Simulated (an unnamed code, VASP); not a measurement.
# Two plane-wave programs on SnSe

```
Sn Se
1.0
     0.00000    3.39084    3.39084
     3.39084    0.00000    3.39084
     3.39084    3.39084    0.00000
Sn Se
1 1
Direct
  0.00000 0.00000 0.00000
  0.75000 0.75000 0.75000
```

Alike in both runs: functional r2SCAN50; k mesh 4 × 4 × 4; occupations fermi-dirac, width 0.05 eV; no spin polarisation.

```csv
,VASP,unnamed code
version,VASP 6.6.1,unnamed code
potentials or method,"VASP PAW PBE potentials, release 64 (Sn_d, Se)",unnamed-code PAW
plane-wave cutoff (eV),520,500
valence electrons in the cell,20,30
task,single point,band structure
```

VASP gave:

- gap on the k mesh at the Fermi level (eV): 2.10
- least direct gap on the mesh (eV): 2.91
- pressure (GPa): -1.4

Problem. What did the unnamed code give for the same quantities?

Solution. gap on the k mesh at the Fermi level (eV): 2.00; least direct gap on the mesh (eV): 2.83; pressure (GPa): -1.2.

VASP's potentials were made for PBE, not for r2SCAN50. With one functional, cell and mesh, what is left measures potentials, basis and numerics. VASP's potentials hold 20 valence electrons a cell and the unnamed code's 30, so a difference there can come from the potentials and not from the codes.

Cost of the runs:

|  | VASP | unnamed code |
| --- | --- | --- |
| wall time | not given | 49 s |
| run on | 1 core | 2 threads |
| processor | Intel Xeon Platinum 8259CL (Skylake/Cascade Lake) | AMD EPYC 7R13 (Zen 3) |
| GPUs | none | 1 NVIDIA H100 GPU |
| launch command | `mpirun -np 1 vasp_std > vasp.out` | not recorded |

Each time is that of a single run on a host shared with other jobs, which can slow it. A run may also have computed things that aren't shown. The unnamed code was a development build.
